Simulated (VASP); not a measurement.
Set up this calculation in VASP 6.6.1, as the native input.

```
Task                   : single point
Functional             : PBE
Dispersion             : D3(BJ)
Potentials or basis    : VASP PAW PBE potentials, release 64 (Ru_pv, Al)
Cutoff                 : 400 eV
k mesh                 : 12 × 8 × 1
Occupations            : methfessel-paxton, width 0.1 eV
Spin                   : no spin polarisation
Dipole correction      : yes
Further INCAR settings : ALGO = Normal; EDIFF = 1e-06; NBANDS = 44; NELMDL = -8
```

The structure of AlRu lies in POSCAR:

```
AlRu
1.0
    3.0039950781      0.0000000000      0.0000000000
    0.0000000000      4.2482906008      0.0000000000
    0.0000000000      0.0000000000     28.4624323354
Ru Al
4 4
Direct
    0.0000000000      0.0000000000      0.2108041902
    0.0000000000      0.5000000000      0.2862889290
    0.0000000000      0.0000000000      0.3581092939
    0.0000000000      0.5000000000      0.4433240496
    0.5000000000      0.5000000000      0.2108041902
    0.5000000000      0.0000000000      0.2837955938
    0.5000000000      0.5000000000      0.3612650272
    0.5000000000      0.0000000000      0.4272549125
```

The input as run:

INCAR

```
SYSTEM = AlRu
ALGO     = Normal         ! electronic algorithm
DIPOL    = 0.5 0.5 0.323
EDIFF    = 1E-6           ! SCF threshold, eV
ENCUT    = 400            ! plane-wave cutoff, eV
GGA      = PE             ! functional
GGA_COMPAT= .FALSE.      
IDIPOL   = 3            
ISIF     = 2              ! what is computed and relaxed
ISMEAR   = 1              ! smearing method
IVDW     = 12             ! dispersion correction
LASPH    = .TRUE.         ! aspherical terms in the spheres
LCHARG   = .FALSE.        ! write CHGCAR
LDIPOL   = .TRUE.       
LREAL    = .FALSE.        ! projectors in reciprocal space
LWAVE    = .FALSE.        ! write WAVECAR
NBANDS   = 44             ! bands
NELM     = 120            ! most SCF steps
NELMDL   = -8           
PREC     = Accurate       ! precision mode
SIGMA    = 0.1            ! smearing width, eV
```

KPOINTS

```
k-points
0
G
  12 8 1
  0 0 0
```

Potentials or basis: VASP PAW PBE potentials, release 64 (Ru_pv, Al).

Launch:

```sh
$ cat potpaw_PBE.64/Ru_pv/POTCAR potpaw_PBE.64/Al/POTCAR > POTCAR
$ mpirun -np 1 vasp_std > vasp.out
```

It gave:

```yaml
Largest_force: 1.872 eV/Å
Band_gap_on_the_k_mesh: zero (bands 34 and 35 overlap by 1.43 eV)
Dispersion_energy_per_atom: -0.369 eV
```

Wall time 20 min on 1 thread of Oxide Virtual Turin-like Processor (shared host), peak memory 0.47 GiB.
